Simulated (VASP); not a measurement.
A run of VASP 6.6.1:

The input POSCAR:

```
CsBr
1.0
    4.6861865642      0.0000000000      0.0000000000
    0.0000000000      4.6861865642      0.0000000000
    0.0000000000      0.0000000000      4.6861865642
Cs Br
1 1
Direct
    0.0000000000      0.0000000000      0.0000000000
    0.5000000000      0.5000000000      0.5000000000
```

INCAR.step1

```
SYSTEM = CsBr
PREC = Accurate
ENCUT = 550
ISMEAR = 0
SIGMA = 0.01
LREAL = .False.
LASPH = .True.
NELM = 120
NBANDS = 15
GGA = PE
ALGO = Normal
EDIFF = 1E-5
LWAVE = .True.
LCHARG = .False.
GGA_COMPAT = .False.
```

File INCAR.step2:

```
SYSTEM = CsBr
PREC = Accurate
ENCUT = 550
EDIFF = 1E-6
ISMEAR = 0
SIGMA = 0.01
LREAL = .False.
LASPH = .True.
NELM = 120
ALGO = Normal
ISIF = 2
LWAVE = .False.
LCHARG = .False.
METAGGA = R2SCAN
LMIXTAU = .True.
NBANDS = 15
ISTART = 1
GGA_COMPAT = .False.
```

KPOINTS

```
regular mesh
0
Gamma
  6 6 6
  0 0 0
```

Potentials or basis: VASP PAW PBE potentials, release 64 (Cs_sv, Br).

Launch:

```console
$ cat potpaw_PBE.64/Cs_sv/POTCAR potpaw_PBE.64/Br/POTCAR > POTCAR
$ cp INCAR.step1 INCAR
$ mpirun -np 1 vasp_std > vasp.out
$ cp INCAR.step2 INCAR
$ mpirun -np 1 vasp_std > vasp.out
```

Hardware: 1 thread of Intel(R) Xeon(R) Platinum 8559C (Emerald Rapids), with other jobs on the host.

Task: How long does it take, and how much memory?

Result: Wall time 47 s on 1 thread of Intel(R) Xeon(R) Platinum 8559C (Emerald Rapids), with other jobs on the host, peak memory 0.22 GiB. Counts: k points 20.
